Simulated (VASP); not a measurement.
Runs of VASP 6.6.1 on Li2IF. It takes space group P4/mmm (No. 123, tetragonal). The conventional cell has a = 3.888 Å, b = 3.888 Å, c = 5.178 Å, α = 90.00°, β = 90.00°, γ = 90.00°. F (site symmetry 4/mmm) has 6 Li at 2.59 to 2.75 Å within 3.4 Å. Within 3.4 Å of Li (site symmetry 4/mmm) lie 2 F at 2.59 Å and 4 I at 2.75 Å. Li (site symmetry 4/mmm) has 2 I at 2.59 Å and 4 F at 2.75 Å within 3.4 Å. I (site symmetry 4/mmm) has 6 Li at 2.59 to 2.75 Å within 3.4 Å. 

```tsv
level	potentials or basis	k mesh	cutoff (eV)	gap on the mesh (eV)	pressure (GPa)
PBE	VASP PAW PBE potentials, release 64 (F, Li_sv, I)	4 × 4 × 4	750	4.23	(a)
PBE	VASP PAW PBE potentials, release 64 (F, Li_sv, I)	6 × 6 × 4	750	4.23	0.3
LDA	VASP PAW LDA potentials, release 64 (F, Li_sv, I)	4 × 4 × 4	750	3.95	-2.3
r2SCAN	VASP PAW PBE potentials, release 64 (F, Li_sv, I)	4 × 4 × 4	830	4.75	(b)
```

Alike in all rows: task single point; no spin polarisation; cell as given; smearing gaussian 0.01 eV.

Task: Fill in the values left out.

Result: (a) 0.4; (b) -0.2.

Caveats: spin-orbit coupling is left out, which moves the levels of the heavy elements; the PAW data sets were made with another functional, which shifts forces and pressure a little (at least some runs).

A k mesh can miss the band edges, and the runs leave out spin-orbit coupling on I.

Wall times with 4 atoms in the input: LDA single point, 34 s on one MPI rank of Intel Xeon 8481C; PBE single point (2 runs), 34 to 56 s each on one MPI rank of Intel Xeon (Emerald Rapids); r2SCAN single point, 3.7 min on one MPI rank of Intel Xeon (Emerald Rapids). Launch command: `mpirun -np 1 vasp_std > vasp.out`. The times give a sense of scale, and aren't a controlled comparison. The hosts were shared, so the times are rough.
